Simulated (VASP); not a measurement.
# MnS (F-43m) in VASP: notebook

MnS is run at these levels: PBEsol+U; tasks: single point.

Program: VASP 6.6.1. These are calculated values, not measurements. Logs are shortened: lines on timing, memory, paths and dates and some standing lists are left out, and cuts for length are marked.

### 1 The cell of the first run

The structure is cubic, space group F-43m (No. 216). Conventional cell: a = 5.619 Å, b = 5.619 Å, c = 5.619 Å, α = 90.00°, β = 90.00°, γ = 90.00°. Mn (site symmetry -43m) has 4 S at 2.43 Å within 3.2 Å. Within 3.2 Å of S (site symmetry -43m) lie 4 Mn at 2.43 Å.

### 2 Single point, PBEsol+U, collinear spin, ferromagnetic start

Contents of INCAR:

```
SYSTEM = MnS
ALGO = Normal
EDIFF = 1E-6
ENCUT = 500
GGA = PS
GGA_COMPAT = .FALSE.
ISIF = 2
ISMEAR = 1
ISPIN = 2
LASPH = .TRUE.
LCHARG = .FALSE.
LDAU = .TRUE.
LDAUJ = 0 0
LDAUL = 2 -1
LDAUPRINT = 1
LDAUTYPE = 2
LDAUU = 3.5 0
LMAXMIX = 4
LORBIT = 11
LREAL = .FALSE.
LWAVE = .FALSE.
MAGMOM = 5.2 0
NBANDS = 20
NELM = 200
PREC = Accurate
SIGMA = 0.1
```

Contents of KPOINTS:

```
k-points
0
G
  8 8 8
  0 0 0
```

Contents of POSCAR:

```
MnS
1.0
    0.0000000000      2.8093023939      2.8093023939
    2.8093023939      0.0000000000      2.8093023939
    2.8093023939      2.8093023939      0.0000000000
Mn S
1 1
Direct
    0.0000000000      0.0000000000      0.0000000000
    0.2500000000      0.2500000000      0.2500000000
```

Potentials or basis: VASP PAW PBE potentials, release 64 (Mn_pv, S).

Run with:

```sh
$ cat potpaw_PBE.64/Mn_pv/POTCAR potpaw_PBE.64/S/POTCAR > POTCAR
$ mpirun -np 1 vasp_std > vasp.out
```

OUTCAR:

```text
SYSTEM = MnS
   EDIFF = 1E-6
   ENCUT = 500
   GGA = PS
   ISIF = 2
   ISMEAR = 1
   ISPIN = 2
   LASPH = .TRUE.
   LORBIT = 11
   LREAL = .FALSE.
   NELM = 200
   PREC = Accurate

 ion  position               nearest neighbor table
   1  0.000  0.000  0.000-   2 2.43   2 2.43   2 2.43   2 2.43
   2  0.250  0.250  0.250-   1 2.43   1 2.43   1 2.43   1 2.43

  LATTYP: Found a face centered cubic cell.
 ALAT       =     5.6186047878

  Lattice vectors:

 A1 = (   0.0000000000,   2.8093023939,   2.8093023939)
 A2 = (   2.8093023939,   0.0000000000,   2.8093023939)
 A3 = (   2.8093023939,   2.8093023939,   0.0000000000)

Analysis of symmetry for initial positions (statically):
=====================================================================
 Subroutine PRICEL returns:
 Original cell was already a primitive cell.

 Routine SETGRP: Setting up the symmetry group for a
 face centered cubic supercell.

 Subroutine GETGRP returns: Found 24 space group operations
 (whereof 24 operations were pure point group operations)
 out of a pool of 48 trial point group operations.

The static configuration has the point symmetry T_d .

Analysis of symmetry for dynamics (positions and initial velocities):
=====================================================================
 Subroutine PRICEL returns:
 Original cell was already a primitive cell.

 Routine SETGRP: Setting up the symmetry group for a
 face centered cubic supercell.

 Subroutine GETGRP returns: Found 24 space group operations
 (whereof 24 operations were pure point group operations)
 out of a pool of 48 trial point group operations.

The dynamic configuration has the point symmetry T_d .

Analysis of structural, dynamic, and magnetic symmetry:
=====================================================================
 Subroutine PRICEL returns:
 Original cell was already a primitive cell.

 Routine SETGRP: Setting up the symmetry group for a
 face centered cubic supercell.

 Subroutine GETGRP returns: Found 24 space group operations
 (whereof 24 operations were pure point group operations)
 out of a pool of 48 trial point group operations.

The overall configuration has the point symmetry T_d .

 Subroutine INISYM returns: Found 24 space group operations
 (whereof 24 operations are pure point group operations),
 and found     1 'primitive' translations

----------------------------------------------------------------------------------------

                                     Primitive cell

  volume of cell :      44.3430

  direct lattice vectors                    reciprocal lattice vectors
     0.000000000  2.809302394  2.809302394    -0.177980128  0.177980128  0.177980128
     2.809302394  0.000000000  2.809302394     0.177980128 -0.177980128  0.177980128
     2.809302394  2.809302394  0.000000000     0.177980128  0.177980128 -0.177980128

  length of vectors
     3.972953546  3.972953546  3.972953546     0.308270625  0.308270625  0.308270625

  position of ions in fractional coordinates (direct lattice)
     0.000000000  0.000000000  0.000000000
     0.250000000  0.250000000  0.250000000

  ion indices of the primitive-cell ions
   primitive index   ion index
                 1           1
                 2           2

----------------------------------------------------------------------------------------

 KPOINTS: k-points

Automatic generation of k-mesh.
 Grid dimensions read from file:
 generate k-points for:    8    8    8

 Generating k-lattice:

[... 63 lines left out ...]
   EDIFFG = 0.1E-04   stopping-criterion for IOM
   NSW    =      0    number of steps for IOM
   IBRION =     -1    ionic relax: 0-MD 1-quasi-New 2-CG
   NFREE  =      0    steps in history (QN), initial steepest desc. (CG)
   ISIF   =      2    stress and relaxation
   ISYM   =      2    0-nonsym 1-usesym 2-fastsym
   POTIM  = 0.5000    time-step for ionic-motion
   TEBEG  =    0.0;   TEEND  =   0.0 temperature during run
   PSTRESS=    0.0 pullay stress
   NELECT =      19.0000    total number of electrons
   NUPDOWN=      -1.0000    fix difference up-down
   EMIN   =  10.00;   EMAX   =-10.00  energy-range for DOS
   EFERMI =   0.00;   METHOD = LEGACY
   ISMEAR =     1;   SIGMA  =   0.10  broadening in eV -4-tet -1-fermi 0-gaus
   EFERMI_NEDOS =   21; number of points for ismear=-14 and -15
   IALGO  =     38    algorithm
   IMIX   =      4    mixing-type and parameters
     AMIX     =   0.40;   BMIX     =  1.00
     AMIX_MAG =   1.60;   BMIX_MAG =  1.00
  volume/ion in A,a.u.               =      22.17       149.62
  Fermi-wavevector in a.u.,A,eV,Ry     =   1.234196  2.332293 20.724942  1.523240
  Thomas-Fermi vector in A             =   2.368896
   LORBIT       =     11    0 simple, 1 ext, 2 COOP (PROOUT), +10 PAW based schemes
 LDA+U is selected, type is set to LDAUTYPE =  2
   angular momentum for each species LDAUL =     2   -1
   U (eV)           for each species LDAUU =   3.5  0.0
   J (eV)           for each species LDAUJ =   0.0  0.0
   GGA     = PS    functional components
   LHFCALC =     F    Hartree Fock is set to
   AEXX    =    0.0000 exact exchange contribution
   IVDW    =     0    specifies the selected vdW correction
   LEPSILON=     F    determine dielectric tensor
   LRPA    =     F    only Hartree local field effects (RPA)
 spin polarized calculation
 Methfessel and Paxton  Order N= 1 SIGMA  =   0.10
  energy-cutoff  :      500.00
  volume of cell :       44.34
 maximum number of plane-waves:      1158
 NGX is ok and might be reduce to    30

atom =   1  type =  1  l = 2

 onsite density matrix

spin component  1

  0.9368 -0.0000 -0.0000 -0.0000  0.0000
 -0.0000  0.9368 -0.0000 -0.0000 -0.0000
 -0.0000 -0.0000  0.9304 -0.0000  0.0000
 -0.0000 -0.0000 -0.0000  0.9368  0.0000
  0.0000 -0.0000  0.0000  0.0000  0.9304

spin component  2

  0.0621 -0.0000 -0.0000 -0.0000 -0.0000
 -0.0000  0.0621 -0.0000 -0.0000 -0.0000
 -0.0000 -0.0000  0.0174  0.0000 -0.0000
 -0.0000 -0.0000  0.0000  0.0621  0.0000
 -0.0000 -0.0000 -0.0000  0.0000  0.0174

 occupancies and eigenvectors

  o =  0.0174  v =  0.0000  0.0000  0.0000  0.0000  0.0000  0.0000 -0.0000  0.1229 -0.0000  0.9924      0.0000  0.0000  0.0000  0.0000  0.0000  0.0000  0.0000  0.0000  0.0000  0.0000
  o =  0.0174  v =  0.0000  0.0000  0.0000  0.0000  0.0000 -0.0000  0.0000 -0.9924  0.0000  0.1229      0.0000  0.0000  0.0000  0.0000  0.0000  0.0000  0.0000  0.0000  0.0000  0.0000
  o =  0.0621  v =  0.0000  0.0000  0.0000  0.0000  0.0000  1.0000  0.0028 -0.0000  0.0066 -0.0000      0.0000  0.0000  0.0000  0.0000  0.0000  0.0000  0.0000  0.0000  0.0000  0.0000
  o =  0.0621  v =  0.0000  0.0000  0.0000  0.0000  0.0000  0.0065  0.0095 -0.0000 -0.9999  0.0000      0.0000  0.0000  0.0000  0.0000  0.0000  0.0000  0.0000  0.0000  0.0000  0.0000
  o =  0.0621  v =  0.0000  0.0000  0.0000  0.0000  0.0000  0.0029 -1.0000 -0.0000 -0.0095 -0.0000      0.0000  0.0000  0.0000  0.0000  0.0000  0.0000  0.0000  0.0000  0.0000  0.0000
  o =  0.9304  v =  0.0000 -0.0000  0.9861 -0.0000 -0.1659  0.0000  0.0000  0.0000  0.0000  0.0000      0.0000  0.0000  0.0000  0.0000  0.0000  0.0000  0.0000  0.0000  0.0000  0.0000
  o =  0.9304  v =  0.0000 -0.0000 -0.1659 -0.0000 -0.9861  0.0000  0.0000  0.0000  0.0000  0.0000      0.0000  0.0000  0.0000  0.0000  0.0000  0.0000  0.0000  0.0000  0.0000  0.0000
  o =  0.9368  v =  0.0000  0.3907  0.0000 -0.9205 -0.0000  0.0000  0.0000  0.0000  0.0000  0.0000      0.0000  0.0000  0.0000  0.0000  0.0000  0.0000  0.0000  0.0000  0.0000  0.0000
  o =  0.9368  v =  0.0000  0.9205  0.0000  0.3907 -0.0000  0.0000  0.0000  0.0000  0.0000  0.0000      0.0000  0.0000  0.0000  0.0000  0.0000  0.0000  0.0000  0.0000  0.0000  0.0000
  o =  0.9368  v =  1.0000  0.0000  0.0000  0.0000  0.0000  0.0000  0.0000  0.0000  0.0000  0.0000      0.0000  0.0000  0.0000  0.0000  0.0000  0.0000  0.0000  0.0000  0.0000  0.0000

 number of electron      18.9999987 magnetization       5.0000063

 Free energy of the ion-electron system (eV)
  ---------------------------------------------------
  ext. energy  EPLUGINS =         0.00000000
  ---------------------------------------------------
  free energy    TOTEN  =       -13.70489954 eV

  energy without entropy =      -13.70493374  energy(sigma->0) =      -13.70491094

 E-fermi :   4.1514     XC(G=0):  -9.4488

 val. band max:        4.0741487906   @ k =   0.0000   0.0000   0.0000
 cond. band min:       5.0221220260   @ k =   0.5000   0.5000   0.0000
 fundamental gap:      0.9479732354
 Fermi energy:         4.1514184487

 spin component 1

 k-point     1 :       0.0000    0.0000    0.0000
  band No.  band energies     occupation
      1     -46.4028      1.00000
      2     -46.4028      1.00000
      3     -46.4028      1.00000
      4      -9.3552      1.00000
      5      -1.5001      1.00000
      6      -1.5001      1.00000
[... 1097 lines left out ...]
     19      17.8011      0.00000
     20      19.1944      0.00000

 [... further k-points ...]

------------------------ aborting loop because EDIFF is reached ----------------------------------------

  FORCE on cell =-STRESS in cart. coord.  units (eV):
  Direction    XX          YY          ZZ          XY          YZ          ZX
  --------------------------------------------------------------------------------------
  -------------------------------------------------------------------------------------
  Total        0.3689418      0.3689418      0.3689418     -0.0000000      0.0000000      0.0000000
  in kB       13.3303941     13.3303941     13.3303941     -0.0000000      0.0000000      0.0000000
  external PRESSURE =      13.3303941 kB  Pullay stress =       0.0000000 kB

 VOLUME and BASIS-vectors are now :
 -----------------------------------------------------------------------------
  energy-cutoff  :      500.00
  volume of cell :       44.34
      direct lattice vectors                 reciprocal lattice vectors
     0.000000000  2.809302394  2.809302394    -0.177980128  0.177980128  0.177980128
     2.809302394  0.000000000  2.809302394     0.177980128 -0.177980128  0.177980128
     2.809302394  2.809302394  0.000000000     0.177980128  0.177980128 -0.177980128

 POSITION                                       TOTAL-FORCE (eV/Angst)
 -----------------------------------------------------------------------------------
      0.00000      0.00000      0.00000         0.000000     -0.000000      0.000000
      1.40465      1.40465      1.40465        -0.000000      0.000000     -0.000000
 -----------------------------------------------------------------------------------
    total drift:                               -0.000000     -0.000000      0.000000

  FREE ENERGIE OF THE ION-ELECTRON SYSTEM (eV)
  ---------------------------------------------------
  free  energy   TOTEN  =       -13.7048995447 eV

  energy  without entropy=      -13.7049337392  energy(sigma->0) =      -13.70491094

 total charge

# of ion       s       p       d       tot
------------------------------------------
    1        0.267   6.219   4.874  11.360
    2        1.307   2.456   0.000   3.764
--------------------------------------------------
tot          1.574   8.675   4.874  15.124

 magnetization (x)

# of ion       s       p       d       tot
------------------------------------------
    1        0.047   0.061   4.441   4.549
    2        0.006   0.024   0.000   0.030
--------------------------------------------------
tot          0.054   0.085   4.441   4.579
```

Run time: 44 s. Hardware: 1 thread of Intel Xeon (Emerald Rapids), shared host; peak memory 0.2 GiB.

Results:

```yaml
Free_energy: -13.7049 eV
Pressure: 1.3 GPa
Band_gap_on_the_k_mesh: 0.95 eV (least direct gap 1.12 eV)
Net_moment: 5.00 μB per cell
Site_moments: Mn +4.55; S +0.03 μB
Valence_electrons_inside_the_program's_atomic_spheres: Mn 11.36; S 3.76
```

Eigenvalues of the final occupation matrices:
```tsv
site	spin	trace	eigenvalues
site 1 d	1	4.67	0.93 0.93 0.94 0.94 0.94
site 1 d	2	0.22	0.02 0.02 0.06 0.06 0.06
```

Caveat: the PAW data sets were made with another functional, which shifts forces and pressure a little; a cell with one magnetic atom can't hold antiferromagnetic order, which such compounds often take.

### 3 Single point, PBEsol+U, collinear spin, ferromagnetic start

This run uses another cell than the first one, of 21.51 Å³/atom.

Contents of INCAR:

```
SYSTEM = MnS
ALGO = Normal
EDIFF = 1E-6
ENCUT = 500
GGA = PS
GGA_COMPAT = .False.
ISIF = 2
ISMEAR = 1
ISPIN = 2
LASPH = .True.
LCHARG = .False.
LDAU = .True.
LDAUJ = 0 0
LDAUL = 2 -1
LDAUPRINT = 1
LDAUTYPE = 2
LDAUU = 3.5 0
LMAXMIX = 4
LORBIT = 11
LREAL = .False.
LWAVE = .False.
MAGMOM = 5.2 0
NBANDS = 20
NELM = 200
PREC = Accurate
SIGMA = 0.1
```

Contents of KPOINTS:

```
k-points
0
Gamma
  8 8 8
  0 0 0
```

Contents of POSCAR:

```
MnS
1.0
    0.0000000000      2.7812074875      2.7812074875
    2.7812074875      0.0000000000      2.7812074875
    2.7812074875      2.7812074875      0.0000000000
Mn S
1 1
Direct
    0.0000000000      0.0000000000      0.0000000000
    0.2500000000      0.2500000000      0.2500000000
```

Potentials or basis: VASP PAW PBE potentials, release 64 (Mn_pv, S).

Run with:

```sh
$ cat potpaw_PBE.64/Mn_pv/POTCAR potpaw_PBE.64/S/POTCAR > POTCAR
$ mpirun -np 1 vasp_std > vasp.out
```

It took 84 s on 1 thread of Intel Xeon (Emerald Rapids), shared host; peak memory 0.2 GiB.

The run converged. Its results:

```yaml
Free_energy: -13.6844 eV
Pressure: 3.5 GPa
Band_gap_on_the_k_mesh: 0.77 eV (least direct gap 1.14 eV)
Net_moment: 5.00 μB per cell
Site_moments: Mn +4.54; S +0.04 μB
Valence_electrons_inside_the_program's_atomic_spheres: Mn 11.39; S 3.78
```

Levels at points of the mesh, in eV from the valence-band top:
Spin up:
| k point | band 9 | band 10 | band 11 | band 12 | band 13 | band 14 | band 15 | band 16 |
| --- | --- | --- | --- | --- | --- | --- | --- | --- |
| (0.00, 0.00, 0.00) | -4.51 | 0.00 | 0.00 | 0.00 | 1.14 | 6.01 | 6.01 | 6.01 |
| (0.50, 0.00, 0.00) | -4.42 | -4.17 | -1.01 | -1.01 | 3.08 | 6.33 | 6.33 | 6.97 |
| (0.50, 0.50, 0.00) | -4.32 | -3.59 | -2.55 | -2.55 | 2.59 | 4.32 | 9.39 | 11.00 |
Spin down:
| k point | band 5 | band 6 | band 7 | band 8 | band 9 | band 10 |
| --- | --- | --- | --- | --- | --- | --- |
| (0.00, 0.00, 0.00) | -2.76 | -2.76 | -2.76 | 2.08 | 2.40 | 2.40 |
| (0.50, 0.00, 0.00) | -5.04 | -2.76 | -2.76 | 2.20 | 2.52 | 2.52 |
| (0.50, 0.50, 0.00) | -4.88 | -3.03 | -3.03 | 0.77 | 2.03 | 2.85 |

Eigenvalues of the final occupation matrices:
```tsv
site	spin	trace	eigenvalues
site 1 d	1	4.67	0.93 0.93 0.94 0.94 0.94
site 1 d	2	0.23	0.02 0.02 0.07 0.07 0.07
```

Caveat: the cell stands under pressure; the PAW data sets were made with another functional, which shifts forces and pressure a little; a cell with one magnetic atom can't hold antiferromagnetic order, which such compounds often take. A k mesh can miss the band edges.
